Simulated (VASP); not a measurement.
Si15GeC15 (a cell with a defect) (vacancy hop of C beside Ge), 31 atoms in the cell. The cell holds a defect, 31 atoms: a = 7.586 Å, b = 7.586 Å, c = 7.586 Å, α = 109.47°, β = 109.47°, γ = 109.47°. 

* Program: VASP 6.6.1
* Task: single point
* Functional: PBE
* Potentials or basis: VASP PAW PBE potentials, release 64 (Si, Ge_d, C)
* Cutoff: 520 eV
* k mesh: 1 × 1 × 1
* Occupations: fermi-dirac, width 0.01 eV
* Spin: no spin polarisation
* Dipole correction: no
* Further INCAR settings: LREAL = Auto; ALGO = Normal; EDIFF = 1e-06; NBANDS = 88

Potentials or basis: VASP PAW PBE potentials, release 64 (Si, Ge_d, C).

The run is started by

```console
$ cat potpaw_PBE.64/Si/POTCAR potpaw_PBE.64/Ge_d/POTCAR potpaw_PBE.64/C/POTCAR > POTCAR
$ mpirun -np 1 vasp_gam > vasp.out
```

Hardware: 1 thread of Intel Xeon 8259CL, on a shared host.

Problem. Estimate the wall time of this run.

Solution. Wall time 2.2 min on 1 thread of Intel Xeon 8259CL (shared host), peak memory 0.4 GiB. Counts: scf iterations 15, k points 1.
